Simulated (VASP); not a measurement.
# B2O (P-3m1) in VASP: notebook

B2O is run at these levels: PBE+D3(BJ); tasks: single point.

All numbers are computed with VASP 6.6.1; they aren't measurements. Logs are shortened: lines on timing, memory, paths and dates and some standing lists are left out, and cuts for length are marked.

**1. The cell of the first run**

The structure is trigonal, space group P-3m1 (No. 164). Conventional cell: a = 2.421 Å, b = 2.421 Å, c = 9.203 Å, α = 90.00°, β = 90.00°, γ = 120.00°. Within 2.0 Å of B (site symmetry 3m) lie 3 O at 1.49 Å and 1 B at 1.66 Å. Within 2.0 Å of B (site symmetry 3m) lie 3 B at 1.47 Å. Within 2.0 Å of O (site symmetry 3m) lie 3 B at 1.49 Å.

**2. Single point, PBE+D3(BJ) (atoms shifted along a free coordinate)**

INCAR reads:

```
SYSTEM = B2O
PREC = Accurate
ENCUT = 520
EDIFF = 1E-7
ISMEAR = 0
SIGMA = 0.15
LREAL = .FALSE.
LASPH = .TRUE.
NELM = 60
ALGO = Normal
ISIF = 2
LWAVE = .FALSE.
LCHARG = .TRUE.
GGA = PE
IVDW = 12
LELF = .TRUE.
LVHAR = .TRUE.
NBANDS = 21
```

KPOINTS reads:

```
Automatic mesh
0
G
  18 18 4
  0 0 0
```

POSCAR reads:

```
B2O
1.0
    2.4207310644      0.0000000000      0.0000000000
   -1.2103655322      2.0964145975      0.0000000000
    0.0000000000      0.0000000000      9.2030198593
B O
4 2
Direct
    0.0000000000      0.0000000000      0.4099026039
    0.0000000000      0.0000000000      0.5900973961
    0.6666666667      0.3333333333      0.0254403890
    0.3333333333      0.6666666667      0.9745596110
    0.6666666667      0.3333333333      0.3525784977
    0.3333333333      0.6666666667      0.6474215023
```

Potentials or basis: VASP PAW PBE potentials, release 64 (B, O).

Launch:

```sh
$ cat potpaw_PBE.64/B/POTCAR potpaw_PBE.64/O/POTCAR > POTCAR
$ mpirun -np 1 vasp_std > vasp.out
```

OUTCAR:

```text
SYSTEM = B2O
   PREC = Accurate
   ENCUT = 520
   EDIFF = 1E-7
   ISMEAR = 0
   LREAL = .FALSE.
   LASPH = .TRUE.
   NELM = 60
   ISIF = 2
   GGA = PE
   IVDW = 12
 IVDW          = 12

 ion  position               nearest neighbor table
   1  0.000  0.000  0.410-   5 1.49   5 1.49   5 1.49   2 1.66
   2  0.000  0.000  0.590-   6 1.49   6 1.49   6 1.49   1 1.66
   3  0.667  0.333  0.025-   4 1.47   4 1.47   4 1.47
   4  0.333  0.667  0.975-   3 1.47   3 1.47   3 1.47
   5  0.667  0.333  0.353-   1 1.49   1 1.49   1 1.49
   6  0.333  0.667  0.647-   2 1.49   2 1.49   2 1.49

  LATTYP: Found a hexagonal cell.
 ALAT       =     2.4207310644
 C/A-ratio  =     3.8017522866

  Lattice vectors:

 A1 = (   2.4207310644,   0.0000000000,   0.0000000000)
 A2 = (  -1.2103655322,   2.0964145975,   0.0000000000)
 A3 = (   0.0000000000,   0.0000000000,   9.2030198593)

Analysis of symmetry for initial positions (statically):
=====================================================================
 Subroutine PRICEL returns:
 Original cell was already a primitive cell.

 Routine SETGRP: Setting up the symmetry group for a
 hexagonal supercell.

 Subroutine GETGRP returns: Found 12 space group operations
 (whereof 12 operations were pure point group operations)
 out of a pool of 24 trial point group operations.

The static configuration has the point symmetry D_3d.

Analysis of symmetry for dynamics (positions and initial velocities):
=====================================================================
 Subroutine PRICEL returns:
 Original cell was already a primitive cell.

 Routine SETGRP: Setting up the symmetry group for a
 hexagonal supercell.

 Subroutine GETGRP returns: Found 12 space group operations
 (whereof 12 operations were pure point group operations)
 out of a pool of 24 trial point group operations.

The dynamic configuration has the point symmetry D_3d.

 Subroutine INISYM returns: Found 12 space group operations
 (whereof 12 operations are pure point group operations),
 and found     1 'primitive' translations

----------------------------------------------------------------------------------------

                                     Primitive cell

  volume of cell :      46.7040

  direct lattice vectors                    reciprocal lattice vectors
     2.420731064  0.000000000  0.000000000     0.413098346  0.238502442  0.000000000
    -1.210365532  2.096414597  0.000000000     0.000000000  0.477004883  0.000000000
     0.000000000  0.000000000  9.203019859     0.000000000  0.000000000  0.108659985

  length of vectors
     2.420731064  2.420731064  9.203019859     0.477004883  0.477004883  0.108659985

  position of ions in fractional coordinates (direct lattice)
     0.000000000  0.000000000  0.409902604
     0.000000000  0.000000000  0.590097396
     0.666666667  0.333333333  0.025440389
     0.333333333  0.666666667  0.974559611
     0.666666667  0.333333333  0.352578498
     0.333333333  0.666666667  0.647421502

  ion indices of the primitive-cell ions
   primitive index   ion index
                 1           1
                 2           2
                 3           3
                 4           4
                 5           5
                 6           6

----------------------------------------------------------------------------------------

 KPOINTS: Automatic mesh

Automatic generation of k-mesh.
 Grid dimensions read from file:
 generate k-points for:   18   18    4

 Generating k-lattice:

  Cartesian coordinates                     Fractional coordinates (reciprocal lattice)
     0.022949908  0.013250136  0.000000000     0.055555556  0.000000000  0.000000000
     0.000000000  0.026500271  0.000000000     0.000000000  0.055555556  0.000000000
     0.000000000  0.000000000  0.027164996     0.000000000  0.000000000  0.250000000

  Length of vectors
     0.026500271  0.026500271  0.027164996

  Shift w.r.t. Gamma in fractional coordinates (k-lattice)
     0.000000000  0.000000000  0.000000000

 Subroutine IBZKPT returns following result:
 ===========================================

 Found    138 irreducible k-points:

 Following reciprocal coordinates:
            Coordinates               Weight
  0.000000  0.000000  0.000000      1.000000
  0.055556 -0.000000  0.000000      6.000000
  0.111111 -0.000000  0.000000      6.000000
  0.166667  0.000000  0.000000      6.000000
  0.222222  0.000000  0.000000      6.000000
  0.277778  0.000000  0.000000      6.000000
[... 16 lines left out ...]
  0.333333  0.111111  0.000000     12.000000
  0.388889  0.111111  0.000000     12.000000
 [... further k-points ...]
   k-points           NKPTS =    138   k-points in BZ     NKDIM =    138   number of bands    NBANDS=     21
   number of dos      NEDOS =    301   number of ions     NIONS =      6
   total plane-waves  NPLWV =  22680
   dimension x,y,z NGX =    18 NGY =   18 NGZ =   70
   dimension x,y,z NGXF=    36 NGYF=   36 NGZF=  140
   ions per type =               4   2
   NGX,Y,Z   is equivalent  to a cutoff of  12.36, 12.36, 12.64 a.u.
   NGXF,Y,Z  is equivalent  to a cutoff of  24.72, 24.72, 25.29 a.u.
 SYSTEM =  B2O
   PREC   = accura    normal or accurate (medium, high low for compatibility)
   ISTART =      0    job   : 0-new  1-cont  2-samecut
   ICHARG =      2    charge: 1-file 2-atom 10-const
   ISPIN  =      1    spin polarized calculation?
   LNONCOLLINEAR =      F non collinear calculations
   LSORBIT =      F    spin-orbit coupling
   LASPH  =      T    aspherical Exc in radial PAW
   ENCUT  =  520.0 eV  38.22 Ry    6.18 a.u.   4.50  4.50 17.11*2*pi/ulx,y,z
   NELM   =     60;   NELMIN=  2; NELMDL= -5     # of ELM steps
   EDIFF  = 0.1E-06   stopping-criterion for ELM
   LREAL  =      F    real-space projection
   EDIFFG = 0.1E-05   stopping-criterion for IOM
   NSW    =      0    number of steps for IOM
   IBRION =     -1    ionic relax: 0-MD 1-quasi-New 2-CG
   NFREE  =      0    steps in history (QN), initial steepest desc. (CG)
   ISIF   =      2    stress and relaxation
   ISYM   =      2    0-nonsym 1-usesym 2-fastsym
   POTIM  = 0.5000    time-step for ionic-motion
   TEBEG  =    0.0;   TEEND  =   0.0 temperature during run
   PSTRESS=    0.0 pullay stress
   NELECT =      24.0000    total number of electrons
   NUPDOWN=      -1.0000    fix difference up-down
   EMIN   =  10.00;   EMAX   =-10.00  energy-range for DOS
   EFERMI =   0.00;   METHOD = LEGACY
   ISMEAR =     0;   SIGMA  =   0.15  broadening in eV -4-tet -1-fermi 0-gaus
   EFERMI_NEDOS =   21; number of points for ismear=-14 and -15
   IALGO  =     38    algorithm
   IMIX   =      4    mixing-type and parameters
     AMIX     =   0.40;   BMIX     =  1.00
     AMIX_MAG =   1.60;   BMIX_MAG =  1.00
  volume/ion in A,a.u.               =       7.78        52.53
  Fermi-wavevector in a.u.,A,eV,Ry     =   1.311275  2.477951 23.394442  1.719443
  Thomas-Fermi vector in A             =   2.441748
   LORBIT       =      0    0 simple, 1 ext, 2 COOP (PROOUT), +10 PAW based schemes
   GGA     = PE    functional components
   LHFCALC =     F    Hartree Fock is set to
   AEXX    =    0.0000 exact exchange contribution
   IVDW    =    12    specifies the selected vdW correction
   LEPSILON=     F    determine dielectric tensor
   LRPA    =     F    only Hartree local field effects (RPA)
 non-spin polarized calculation
 Gauss-broadening in eV      SIGMA  =   0.15
  energy-cutoff  :      520.00
  volume of cell :       46.70
 maximum number of plane-waves:      1306
 NGX is ok and might be reduce to    18

 number of electron      24.0000007 magnetization

 Free energy of the ion-electron system (eV)
  ---------------------------------------------------
  ext. energy  EPLUGINS =         0.00000000
  ---------------------------------------------------
  free energy    TOTEN  =       -38.49241784 eV

  energy without entropy =      -38.47715220  energy(sigma->0) =      -38.48478502

 E-fermi :   5.6785     XC(G=0): -10.8554

 val. band max:        5.6065377729   @ k =   0.3333   0.1111   0.2500
 cond. band min:       5.7165401574   @ k =   0.2222   0.0000   0.0000
 fundamental gap:      0.1100023845
 Fermi energy:         5.6785353543

 k-point     1 :       0.0000    0.0000    0.0000
  band No.  band energies     occupation
      1     -20.1310      2.00000
      2     -19.4161      2.00000
      3      -8.0911      2.00000
      4      -6.6210      2.00000
      5      -2.1303      2.00000
      6      -0.4728      2.00000
[... 13 lines left out ...]
     20      15.1962      0.00000
     21      15.7580      0.00000

 k-point     2 :       0.0556   -0.0000    0.0000
  band No.  band energies     occupation
      1     -20.0729      2.00000
      2     -19.3620      2.00000
      3      -8.0175      2.00000
      4      -6.5450      2.00000
      5      -2.0985      2.00000
      6      -0.7733      2.00000
[... 13 lines left out ...]
     20      15.3701      0.00000
     21      15.8374      0.00000

 k-point     3 :       0.1111   -0.0000    0.0000
  band No.  band energies     occupation
      1     -19.9006      2.00000
      2     -19.2017      2.00000
      3      -7.7968      2.00000
      4      -6.3196      2.00000
      5      -2.0779      2.00000
      6      -1.5396      2.00000
[... 13 lines left out ...]
     20      15.8634      0.00000
     21      16.0396      0.00000
[... 457 lines left out ...]
 k-point    23 :       0.3333    0.1111    0.0000
  band No.  band energies     occupation
      1     -17.7438      2.00000
      2     -17.3259      2.00000
      3      -7.0918      2.00000
      4      -6.7824      2.00000
      5      -4.3305      2.00000
      6      -3.4232      2.00000
[... 13 lines left out ...]
     20      17.3003      0.00000
     21      18.2800      0.00000

 k-point    24 :       0.3889    0.1111    0.0000
  band No.  band energies     occupation
      1     -17.4028      2.00000
      2     -17.0860      2.00000
      3      -7.6648      2.00000
      4      -7.3294      2.00000
      5      -3.6038      2.00000
      6      -3.2981      2.00000
[... 13 lines left out ...]
     20      17.2030      0.00000
     21      18.8324      0.00000

 [... further k-points ...]

------------------------ aborting loop because EDIFF is reached ----------------------------------------

 Edisp (eV)   -0.92742

 E8    (eV) :    -0.2831

  FORCE on cell =-STRESS in cart. coord.  units (eV):
  Direction    XX          YY          ZZ          XY          YZ          ZX
  --------------------------------------------------------------------------------------
  -------------------------------------------------------------------------------------
  Total      14.21806    14.21806     6.44662     0.00000    -0.00000     0.00000
  in kB     487.74943   487.74943   221.15092     0.00000    -0.00000     0.00000
  external pressure =      398.88 kB  Pullay stress =        0.00 kB

 VOLUME and BASIS-vectors are now :
 -----------------------------------------------------------------------------
  energy-cutoff  :      520.00
  volume of cell :       46.70
      direct lattice vectors                 reciprocal lattice vectors
     2.420731064  0.000000000  0.000000000     0.413098346  0.238502442  0.000000000
    -1.210365532  2.096414597  0.000000000     0.000000000  0.477004883  0.000000000
     0.000000000  0.000000000  9.203019859     0.000000000  0.000000000  0.108659985

 POSITION                                       TOTAL-FORCE (eV/Angst)
 -----------------------------------------------------------------------------------
      0.00000      0.00000      3.77234         0.000000      0.000000     -0.371614
      0.00000      0.00000      5.43068        -0.000000      0.000000      0.371614
      1.21037      0.69880      0.23413        -0.000000     -0.000000      2.732245
     -0.00000      1.39761      8.96889         0.000000      0.000000     -2.732245
      1.21037      0.69880      3.24479        -0.000000     -0.000000     -1.595063
     -0.00000      1.39761      5.95823         0.000000      0.000000      1.595063
 -----------------------------------------------------------------------------------
    total drift:                               -0.000000      0.000000      0.000000

  FREE ENERGIE OF THE ION-ELECTRON SYSTEM (eV)
  ---------------------------------------------------
  free  energy   TOTEN  =       -39.4198406617 eV

  energy  without entropy=      -39.4045750187  energy(sigma->0) =      -39.41220784
```

Run time: 2.8 min. Hardware: 1 thread of Intel Xeon 8481C, shared host; peak memory 0.25 GiB.

What came out:

```yaml
Free_energy: -39.4198 eV
Pressure: 39.9 GPa
Largest_force: 2.732 eV/Å
Band_gap_on_the_k_mesh: zero (bands 12 and 13 overlap by 4.71 eV)
Dispersion_energy_per_atom: -0.155 eV
```

Forces in eV/Å, atoms in the order of the input:
```
B    0.000  0.000 -0.372
B    0.000  0.000  0.372
B    0.000  0.000  2.732
B    0.000  0.000 -2.732
O    0.000  0.000 -1.595
O    0.000  0.000  1.595
```

Caveat: the cell differs from its parent crystal (atoms shifted along a free coordinate); the stress differs along the axes, from 22 to 49 GPa; forces of over 1 eV/Å act on the atoms, so gaps and moduli don't describe the material at rest.

[end of part 1 of 3]

The gap in the log of VASP goes by the Fermi energy; the results here count the filled bands.